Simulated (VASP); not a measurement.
# BaTiO3 (P4mm) in VASP: further runs

BaTiO3 is run at these levels: PBEsol; tasks: single point, relaxation of shape and atoms at fixed volume.

All numbers are computed with VASP 6.6.1; they aren't measurements. Logs are shortened: lines on timing, memory, paths and dates and some standing lists are left out, and cuts for length are marked.

## (1) The cell of the first run

Symmetry: P4mm, No. 99, tetragonal system. The conventional cell has a = 3.942 Å, b = 3.942 Å, c = 3.991 Å, α = 90.00°, β = 90.00°, γ = 90.00°. Ba (site symmetry 4mm) has 12 O at 2.76 to 2.85 Å and 8 Ti at 3.40 to 3.46 Å within 3.6 Å. Within 2.5 Å of Ti (site symmetry 4mm) lie 6 O at 1.86 to 2.13 Å. O (site symmetry 4mm) has 2 Ti at 1.86 to 2.13 Å within 2.5 Å. Within 2.6 Å of O (site symmetry 2mm) lie 2 Ti at 1.97 Å.

## (2) Single point, PBEsol (12.40 Å³/atom)

INCAR

```
SYSTEM = BaTiO3
PREC = Accurate
ENCUT = 600
EDIFF = 1E-6
ISMEAR = 0
SIGMA = 0.01
LREAL = .FALSE.
LASPH = .TRUE.
NELM = 120
ALGO = Normal
ISIF = 2
LWAVE = .FALSE.
LCHARG = .FALSE.
GGA = PS
NBANDS = 28
GGA_COMPAT = .FALSE.
```

KPOINTS

```
Automatic mesh
0
G
  8 8 8
  0 0 0
```

POSCAR

```
BaTiO3
1.0
    3.9416905452      0.0000000000      0.0000000000
    0.0000000000      3.9416905452      0.0000000000
    0.0000000000      0.0000000000      3.9908074321
Ba Ti O
1 1 3
Direct
    0.0000000000      0.0000000000      0.0012394067
    0.5000000000      0.5000000000      0.4884170933
    0.5000000000      0.5000000000      0.0223025616
    0.5000000000      0.0000000000      0.5155204692
    0.0000000000      0.5000000000      0.5155204692
```

Potentials or basis: VASP PAW PBE potentials, release 64 (Ba_sv, Ti_sv, O).

Started as:

```bash
$ cat potpaw_PBE.64/Ba_sv/POTCAR potpaw_PBE.64/Ti_sv/POTCAR potpaw_PBE.64/O/POTCAR > POTCAR
$ mpirun -np 1 vasp_std > vasp.out
```

OUTCAR:

```text
SYSTEM = BaTiO3
   PREC = Accurate
   ENCUT = 600
   EDIFF = 1E-6
   ISMEAR = 0
   LREAL = .FALSE.
   LASPH = .TRUE.
   NELM = 120
   ISIF = 2
   GGA = PS

 ion  position               nearest neighbor table
   1  0.000  0.000  0.001-   4 2.76   5 2.76   5 2.76   4 2.76   3 2.79   3 2.79   3 2.79   3 2.79
                             4 2.85   5 2.85   5 2.85   4 2.85   2 3.40   2 3.40   2 3.40   2 3.40
   2  0.500  0.500  0.488-   3 1.86   4 1.97   5 1.97   4 1.97   5 1.97   3 2.13   1 3.40   1 3.40
                             1 3.40   1 3.40   1 3.46   1 3.46   1 3.46   1 3.46
   3  0.500  0.500  0.022-   2 1.86   2 2.13   1 2.79   1 2.79   1 2.79   1 2.79
   4  0.500  0.000  0.516-   2 1.97   2 1.97   1 2.76   1 2.76   1 2.85   1 2.85
   5  0.000  0.500  0.516-   2 1.97   2 1.97   1 2.76   1 2.76   1 2.85   1 2.85

  LATTYP: Found a simple tetragonal cell.
 ALAT       =     3.9416905452
 C/A-ratio  =     1.0124608683

  Lattice vectors:

 A1 = (   3.9416905452,   0.0000000000,   0.0000000000)
 A2 = (   0.0000000000,   3.9416905452,   0.0000000000)
 A3 = (   0.0000000000,   0.0000000000,   3.9908074321)

Analysis of symmetry for initial positions (statically):
=====================================================================
 Subroutine PRICEL returns:
 Original cell was already a primitive cell.

 Routine SETGRP: Setting up the symmetry group for a
 simple tetragonal supercell.

 Subroutine GETGRP returns: Found  8 space group operations
 (whereof  8 operations were pure point group operations)
 out of a pool of 16 trial point group operations.

The static configuration has the point symmetry C_4v.

Analysis of symmetry for dynamics (positions and initial velocities):
=====================================================================
 Subroutine PRICEL returns:
 Original cell was already a primitive cell.

 Routine SETGRP: Setting up the symmetry group for a
 simple tetragonal supercell.

 Subroutine GETGRP returns: Found  8 space group operations
 (whereof  8 operations were pure point group operations)
 out of a pool of 16 trial point group operations.

The dynamic configuration has the point symmetry C_4v.

 Subroutine INISYM returns: Found  8 space group operations
 (whereof  8 operations are pure point group operations),
 and found     1 'primitive' translations

----------------------------------------------------------------------------------------

                                     Primitive cell

  volume of cell :      62.0049

  direct lattice vectors                    reciprocal lattice vectors
     3.941690545  0.000000000  0.000000000     0.253698252  0.000000000  0.000000000
     0.000000000  3.941690545  0.000000000     0.000000000  0.253698252  0.000000000
     0.000000000  0.000000000  3.990807432     0.000000000  0.000000000  0.250575859

  length of vectors
     3.941690545  3.941690545  3.990807432     0.253698252  0.253698252  0.250575859

  position of ions in fractional coordinates (direct lattice)
     0.000000000  0.000000000  0.001239407
     0.500000000  0.500000000  0.488417093
     0.500000000  0.500000000  0.022302562
     0.500000000  0.000000000  0.515520469
     0.000000000  0.500000000  0.515520469

  ion indices of the primitive-cell ions
   primitive index   ion index
                 1           1
                 2           2
                 3           3
                 4           4
                 5           5

----------------------------------------------------------------------------------------

 KPOINTS: Automatic mesh

Automatic generation of k-mesh.
 Grid dimensions read from file:
 generate k-points for:    8    8    8

 Generating k-lattice:

  Cartesian coordinates                     Fractional coordinates (reciprocal lattice)
     0.031712281  0.000000000  0.000000000     0.125000000  0.000000000  0.000000000
     0.000000000  0.031712281  0.000000000     0.000000000  0.125000000  0.000000000
     0.000000000  0.000000000  0.031321982     0.000000000  0.000000000  0.125000000

  Length of vectors
     0.031712281  0.031712281  0.031321982

  Shift w.r.t. Gamma in fractional coordinates (k-lattice)
     0.000000000  0.000000000  0.000000000

 Subroutine IBZKPT returns following result:
 ===========================================

 Found     75 irreducible k-points:

 Following reciprocal coordinates:
            Coordinates               Weight
  0.000000  0.000000  0.000000      1.000000
  0.125000  0.000000  0.000000      4.000000
  0.250000  0.000000  0.000000      4.000000
  0.375000  0.000000  0.000000      4.000000
  0.500000  0.000000  0.000000      2.000000
  0.125000  0.125000  0.000000      4.000000
[... 16 lines left out ...]
  0.375000  0.125000  0.125000     16.000000
  0.500000  0.125000  0.125000      8.000000
 [... further k-points ...]
   k-points           NKPTS =     75   k-points in BZ     NKDIM =     75   number of bands    NBANDS=     28
[... 34 lines left out ...]
   IALGO  =     38    algorithm
   IMIX   =      4    mixing-type and parameters
     AMIX     =   0.40;   BMIX     =  1.00
     AMIX_MAG =   1.60;   BMIX_MAG =  1.00
  volume/ion in A,a.u.               =      12.40        83.69
  Fermi-wavevector in a.u.,A,eV,Ry     =   1.414554  2.673120 27.224757  2.000963
  Thomas-Fermi vector in A             =   2.536084
   LORBIT       =      0    0 simple, 1 ext, 2 COOP (PROOUT), +10 PAW based schemes
   GGA     = PS    functional components
   LHFCALC =     F    Hartree Fock is set to
   AEXX    =    0.0000 exact exchange contribution
   IVDW    =     0    specifies the selected vdW correction
   LEPSILON=     F    determine dielectric tensor
   LRPA    =     F    only Hartree local field effects (RPA)
 non-spin polarized calculation
 Gauss-broadening in eV      SIGMA  =   0.01
  energy-cutoff  :      600.00
  volume of cell :       62.00
 maximum number of plane-waves:      2103
 NGX is ok and might be reduce to    32

 number of electron      39.9999983 magnetization

 Free energy of the ion-electron system (eV)
  ---------------------------------------------------
  ext. energy  EPLUGINS =         0.00000000
  ---------------------------------------------------
  free energy    TOTEN  =       -41.97700549 eV

  energy without entropy =      -41.97700549  energy(sigma->0) =      -41.97700549

 E-fermi :   4.0737     XC(G=0): -11.6890

 val. band max:        4.0120277130   @ k =   0.5000   0.5000   0.5000
 cond. band min:       5.8090883632   @ k =   0.0000   0.0000   0.0000
 fundamental gap:      1.7970606503
 Fermi energy:         4.0736864867

 k-point     1 :       0.0000    0.0000    0.0000
  band No.  band energies     occupation
      1     -52.1681      2.00000
      2     -28.5589      2.00000
      3     -28.5150      2.00000
      4     -28.5150      2.00000
      5     -20.7507      2.00000
      6     -12.9350      2.00000
[... 20 lines left out ...]
     27       8.9766      0.00000
     28      11.4872      0.00000

 k-point     2 :       0.1250    0.0000    0.0000
  band No.  band energies     occupation
      1     -52.1679      2.00000
      2     -28.5585      2.00000
      3     -28.5249      2.00000
      4     -28.5146      2.00000
      5     -20.7290      2.00000
      6     -12.9508      2.00000
[... 20 lines left out ...]
     27       9.2974      0.00000
     28      11.8763      0.00000

 k-point     3 :       0.2500    0.0000    0.0000
  band No.  band energies     occupation
      1     -52.1674      2.00000
      2     -28.5576      2.00000
      3     -28.5488      2.00000
      4     -28.5137      2.00000
      5     -20.6758      2.00000
      6     -13.0457      2.00000
[... 20 lines left out ...]
     27      10.1151      0.00000
     28      12.4246      0.00000

 k-point     4 :       0.3750    0.0000    0.0000
  band No.  band energies     occupation
      1     -52.1670      2.00000
      2     -28.5725      2.00000
      3     -28.5565      2.00000
      4     -28.5127      2.00000
      5     -20.6213      2.00000
      6     -13.1845      2.00000
[... 578 lines left out ...]
     27      10.5911      0.00000
     28      12.4230      0.00000

 k-point    23 :       0.3750    0.1250    0.1250
  band No.  band energies     occupation
      1     -52.1666      2.00000
      2     -28.5713      2.00000
      3     -28.5645      2.00000
      4     -28.5220      2.00000
      5     -20.5937      2.00000
      6     -13.0429      2.00000
[... 20 lines left out ...]
     27      11.5682      0.00000
     28      12.7336      0.00000

 k-point    24 :       0.5000    0.1250    0.1250
  band No.  band energies     occupation
      1     -52.1664      2.00000
      2     -28.5809      2.00000
      3     -28.5641      2.00000
      4     -28.5216      2.00000
      5     -20.5731      2.00000
      6     -13.0890      2.00000
[... 20 lines left out ...]
     27      11.9886      0.00000
     28      12.8770      0.00000

 [... further k-points ...]
[... 5 lines left out ...]
  --------------------------------------------------------------------------------------
  -------------------------------------------------------------------------------------
  Total        1.8227501      1.8227501      1.8354466      0.0000000      0.0000000      0.0000000
  in kB       47.0990212     47.0990212     47.4270942      0.0000000      0.0000000      0.0000000
  external PRESSURE =      47.2083789 kB  Pullay stress =       0.0000000 kB

 VOLUME and BASIS-vectors are now :
 -----------------------------------------------------------------------------
  energy-cutoff  :      600.00
  volume of cell :       62.00
      direct lattice vectors                 reciprocal lattice vectors
     3.941690545  0.000000000  0.000000000     0.253698252  0.000000000  0.000000000
     0.000000000  3.941690545  0.000000000     0.000000000  0.253698252  0.000000000
     0.000000000  0.000000000  3.990807432     0.000000000  0.000000000  0.250575859

 POSITION                                       TOTAL-FORCE (eV/Angst)
 -----------------------------------------------------------------------------------
      0.00000      0.00000      0.00495        -0.000000     -0.000000      0.027713
      1.97085      1.97085      1.94918        -0.000000     -0.000000      0.036308
      1.97085      1.97085      0.08901         0.000000      0.000000     -0.036238
      1.97085      0.00000      2.05734        -0.000000     -0.000000     -0.013892
      0.00000      1.97085      2.05734        -0.000000     -0.000000     -0.013892
 -----------------------------------------------------------------------------------
    total drift:                                0.000000     -0.000000      0.000154

  FREE ENERGIE OF THE ION-ELECTRON SYSTEM (eV)
  ---------------------------------------------------
  free  energy   TOTEN  =       -41.9770054866 eV

  energy  without entropy=      -41.9770054866  energy(sigma->0) =      -41.97700549
```

Wall time 1.8 min (1 thread of Oxide Virtual Turin-like, shared host); peak memory 0.25 GiB.

Results:

```
Free energy            : -41.9770 eV
Pressure               : 4.7 GPa
Largest force          : 0.036 eV/Å
Band gap on the k mesh : 1.80 eV (least direct gap 2.10 eV)
```

Forces on the atoms (eV/Å):
```
Ba   0.000  0.000  0.028
Ti   0.000  0.000  0.036
O    0.000  0.000 -0.036
O    0.000  0.000 -0.014
O    0.000  0.000 -0.014
```

Levels at points of the mesh, in eV from the valence-band top:
| k point | band 18 | band 19 | band 20 | band 21 | band 22 | band 23 |
| --- | --- | --- | --- | --- | --- | --- |
| (0.00, 0.00, 0.00) | -0.33 | -0.30 | -0.30 | 1.80 | 2.05 | 2.05 |
| (0.50, 0.00, 0.00) | -1.81 | -1.02 | -0.90 | 2.21 | 3.69 | 3.73 |
| (0.50, 0.50, 0.00) | -0.96 | -0.96 | -0.09 | 3.75 | 3.75 | 4.15 |
| (0.00, 0.00, 0.50) | -2.01 | -0.72 | -0.72 | 1.97 | 3.70 | 3.70 |
| (0.50, 0.00, 0.50) | -0.93 | -0.91 | -0.22 | 3.72 | 3.72 | 4.09 |
| (0.50, 0.50, 0.50) | -0.13 | -0.13 | 0.00 | 4.39 | 4.39 | 4.42 |

Caveat: the cell stands under pressure; the PAW data sets were made with another functional, which shifts forces and pressure a little; spin-orbit coupling is left out, which moves the levels of the heavy elements. A k mesh can miss the band edges.

## (3) Relaxation of shape and atoms at fixed volume, PBEsol (12.40 Å³/atom)

INCAR

```
SYSTEM = BaTiO3
PREC = Accurate ; ENCUT = 600
EDIFF = 1E-7 ; ISMEAR = 0
SIGMA = 0.01 ; LREAL = .FALSE.
LASPH = .TRUE. ; NELM = 120
ALGO = Normal ; ISIF = 4
LWAVE = .FALSE. ; LCHARG = .FALSE.
GGA = PS ; IBRION = 2
NSW = 80 ; EDIFFG = -0.001
GGA_COMPAT = .FALSE. ; NELMIN = 4
```

KPOINTS

```
regular mesh
0
G
  8 8 8
  0 0 0
```

POSCAR

```
BaTiO3
1.0
    3.9292169359      0.0000000000      0.0000000000
    0.0000000000      3.9292169359      0.0000000000
    0.0000000000      0.0000000000      4.0161859177
Ba Ti O
1 1 3
Direct
    0.0000000000      0.0000000000     -0.0018828984
    0.5000000000      0.5000000000      0.4829421140
    0.5000000000      0.5000000000      0.0277785660
    0.5000000000      0.0000000000      0.5170811092
    0.0000000000      0.5000000000      0.5170811092
```

Potentials or basis: VASP PAW PBE potentials, release 64 (Ba_sv, Ti_sv, O).

Started as:

```bash
$ cat potpaw_PBE.64/Ba_sv/POTCAR potpaw_PBE.64/Ti_sv/POTCAR potpaw_PBE.64/O/POTCAR > POTCAR
$ mpirun -np 1 vasp_std > vasp.out
```

Run time: 7.3 min. Hardware: 1 thread of Oxide Virtual Turin-like, shared host; peak memory 0.25 GiB.

Results (log left out):

* Free energy: -41.9774 eV
* Energy gained by relaxing: 1.3 meV/atom
* Ionic steps: 11
* Pressure after relaxing: 4.5 GPa
* Band gap on the k mesh: 1.79 eV (least direct gap 2.06 eV)

The path:
```
step  energy change (eV)  largest force (eV/Å)  pressure (GPa)  volume (Å³)
   1              0.0000                0.2560            5.66        62.00
   2             -0.0031                0.0648            5.15        62.00
   3             -0.0033                0.0677            5.01        62.00
   4             -0.0053                0.0495            4.81        62.00
   5             -0.0061                0.0424            4.59        62.00
   6             -0.0064                0.0148            4.51        62.00
   7             -0.0065                0.0043            4.46        62.00
   8             -0.0065                0.0047            4.46        62.00
   9             -0.0065                0.0019            4.47        62.00
  10             -0.0065                0.0026            4.48        62.00
  11             -0.0065                0.0007            4.48        62.00
```

Final structure:
```
Ba Ti O
1.0
     3.94500    0.00000    0.00000
     0.00000    3.94500    0.00000
     0.00000    0.00000    3.98412
Ba Ti O
1 1 3
Direct
  0.00000 0.00000 0.00285
  0.50000 0.50000 0.49044
  0.50000 0.50000 0.02069
  0.50000 0.00000 0.51451
  0.00000 0.50000 0.51451
```

Levels at points of the mesh, in eV from the valence-band top:
```tsv
k point	band 16	band 17	band 18	band 19	band 20	band 21	band 22	band 23	band 24
(0.00, 0.00, 0.00)	-1.31	-1.23	-0.29	-0.27	-0.27	1.79	2.00	2.00	4.26
(0.50, 0.00, 0.00)	-2.09	-1.94	-1.82	-0.97	-0.86	2.16	3.68	3.72	4.29
(0.50, 0.50, 0.00)	-2.94	-1.79	-0.94	-0.94	-0.09	3.74	3.74	4.14	4.97
(0.00, 0.00, 0.50)	-2.06	-1.99	-1.99	-0.72	-0.72	1.97	3.69	3.69	4.26
(0.50, 0.00, 0.50)	-2.88	-1.75	-0.92	-0.90	-0.20	3.71	3.71	4.10	5.14
(0.50, 0.50, 0.50)	-2.44	-2.44	-0.11	-0.11	0.00	4.39	4.39	4.41	6.64
```

Caveat: the PAW data sets were made with another functional, which shifts forces and pressure a little; spin-orbit coupling is left out, which moves the levels of the heavy elements. A k mesh can miss the band edges.

## (4) Relaxation of shape and atoms at fixed volume, PBEsol (12.91 Å³/atom)

This run uses another cell than the first one, of 12.91 Å³/atom.

INCAR

```
SYSTEM = BaTiO3
PREC = Accurate
ENCUT = 600
EDIFF = 1E-7
ISMEAR = 0
SIGMA = 0.01
LREAL = .FALSE.
LASPH = .TRUE.
NELM = 120
ALGO = Normal
ISIF = 4
LWAVE = .FALSE.
LCHARG = .FALSE.
GGA = PS
IBRION = 2
NSW = 80
EDIFFG = -0.001
GGA_COMPAT = .FALSE.
NELMIN = 4
```

KPOINTS

```
Automatic mesh
0
G
  8 8 8
  0 0 0
```

Changes to POSCAR since step 3:

```diff
@@ -2,5 +2,5 @@
 1.0
-    3.9292169359      0.0000000000      0.0000000000
-    0.0000000000      3.9292169359      0.0000000000
-    0.0000000000      0.0000000000      4.0161859177
+    3.9819643970      0.0000000000      0.0000000000
+    0.0000000000      3.9819643970      0.0000000000
+    0.0000000000      0.0000000000      4.0701008870
 Ba Ti O
```

Started as:

```bash
$ cat potpaw_PBE.64/Ba_sv/POTCAR potpaw_PBE.64/Ti_sv/POTCAR potpaw_PBE.64/O/POTCAR > POTCAR
$ mpirun -np 1 vasp_std > vasp.out
```

Run time: 10 min. Hardware: 1 thread of Oxide Virtual Turin-like, shared host; peak memory 0.27 GiB.

It converged, with:

```yaml
Free_energy: -42.0071 eV
Energy_gained_by_relaxing: 0.4 meV/atom
Ionic_steps: 9
Pressure_after_relaxing: -1.0 GPa
Band_gap_on_the_k_mesh: 1.76 eV (least direct gap 2.22 eV)
```

The path:
| step | energy change (eV) | largest force (eV/Å) | pressure (GPa) | volume (Å³) |
| --- | --- | --- | --- | --- |
| 1 | 0.0000 | 0.1410 | -1.68 | 64.54 |
| 2 | -0.0010 | 0.0346 | -1.42 | 64.54 |
| 3 | -0.0011 | 0.0089 | -1.32 | 64.54 |
| 4 | -0.0016 | 0.0166 | -1.21 | 64.54 |
| 5 | -0.0017 | 0.0236 | -1.11 | 64.54 |
| 6 | -0.0018 | 0.0197 | -1.07 | 64.54 |
| 7 | -0.0018 | 0.0145 | -1.03 | 64.54 |
| 8 | -0.0018 | 0.0033 | -1.02 | 64.54 |
| 9 | -0.0018 | 0.0008 | -1.02 | 64.54 |

Final structure:
```
CELL_PARAMETERS angstrom
3.97134 0.00000 0.00000
0.00000 3.97134 0.00000
0.00000 0.00000 4.09191
ATOMIC_POSITIONS crystal
Ba 0.00000 0.00000 0.99705
Ti 0.50000 0.50000 0.47976
O 0.50000 0.50000 0.03158
O 0.50000 0.00000 0.51731
O 0.00000 0.50000 0.51731
```

Levels at points of the mesh, in eV from the valence-band top:
| k point | band 16 | band 17 | band 18 | band 19 | band 20 | band 21 | band 22 | band 23 | band 24 |
| --- | --- | --- | --- | --- | --- | --- | --- | --- | --- |
| (0.00, 0.00, 0.00) | -1.52 | -1.28 | -0.62 | -0.46 | -0.46 | 1.76 | 2.21 | 2.21 | 4.12 |
| (0.50, 0.00, 0.00) | -2.05 | -1.97 | -1.76 | -1.31 | -1.11 | 2.33 | 3.53 | 3.61 | 4.17 |
| (0.50, 0.50, 0.00) | -2.97 | -1.92 | -1.08 | -1.08 | -0.08 | 3.64 | 3.64 | 3.99 | 4.48 |
| (0.00, 0.00, 0.50) | -2.09 | -2.07 | -2.07 | -0.74 | -0.74 | 1.91 | 3.53 | 3.53 | 4.12 |
| (0.50, 0.00, 0.50) | -2.76 | -1.82 | -1.06 | -1.01 | -0.37 | 3.55 | 3.57 | 3.88 | 4.93 |
| (0.50, 0.50, 0.50) | -2.55 | -2.55 | -0.28 | -0.28 | 0.00 | 4.15 | 4.15 | 4.21 | 6.24 |

Caveat: the PAW data sets were made with another functional, which shifts forces and pressure a little; spin-orbit coupling is left out, which moves the levels of the heavy elements. A k mesh can miss the band edges.

## (5) Overview

```csv
task,cell,gap on the mesh (eV),pressure (GPa)
single point,"a = 3.942, b = 3.942, c = 3.991 Å, 5 atoms, atomic positions A",1.80,4.7
relaxation of shape and atoms at fixed volume,"relaxed from a = 3.929, b = 3.929, c = 4.016 Å, 5 atoms, atomic positions B",1.79,4.5
relaxation of shape and atoms at fixed volume,"relaxed from a = 3.982, b = 3.982, c = 4.070 Å, 5 atoms, atomic positions B",1.76,-1.0
```

Alike in all rows: level PBEsol; potentials or basis VASP PAW PBE potentials, release 64 (Ba_sv, Ti_sv, O); no spin polarisation; k mesh 8 × 8 × 8; cutoff (eV) 600; smearing gaussian 0.01 eV.

Caveats: the PAW data sets were made with another functional, which shifts forces and pressure a little; spin-orbit coupling is left out, which moves the levels of the heavy elements; the cell stands under pressure (at least some runs).

Total energies depend on the potentials used, so only differences within one code and one set of settings carry meaning.
